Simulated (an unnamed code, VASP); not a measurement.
**One calculation of Ir, two programs**

```xyz
1
Lattice="0.0000 1.9061 1.9061 1.9061 0.0000 1.9061 1.9061 1.9061 0.0000" Properties=species:S:1:pos:R:3 pbc="T T T"
Ir    0.0000    0.0000    0.0000
```

Alike in both runs: task single point; functional LDA; k mesh 14 × 14 × 14; occupations methfessel-paxton of order 1, width 0.6 eV; no spin polarisation.

|  | VASP | unnamed code |
| --- | --- | --- |
| version | VASP 6.6.1 | unnamed code |
| potentials or method | VASP PAW LDA potentials, release 64 (Ir), cutoff 520 eV | plane waves (420 eV) with PAW, scalar-relativistic |
| valence electrons in the cell | 9 | 17 |

```csv
,VASP,unnamed code,unnamed code less VASP
pressure (GPa),2.2,-0.4,-2.60
```

LDA's correlation is that of Perdew and Zunger in VASP and of Perdew and Wang (1992) in the unnamed code. VASP's potentials hold 9 valence electrons a cell and the unnamed code's 17, so a difference there can come from the potentials and not from the codes.

Spin-orbit coupling is off throughout.

Run times:

|  | VASP | unnamed code |
| --- | --- | --- |
| wall time | not given | 0.79 s |
| run on | 1 core | 2 threads |
| processor | Intel Xeon 6975P-C | Arm Neoverse V2 |
| launch command | `mpirun -np 1 vasp_std > vasp.out` | `dft run input.yaml --threads 2 --pin off --max-ram 5120MiB --backend cpu --events-out ev --progress --plain --runs-dir out` |

Each run was timed once on a host shared with other jobs, which can slow it. A time includes anything else that the run computed. The unnamed code was a development build.
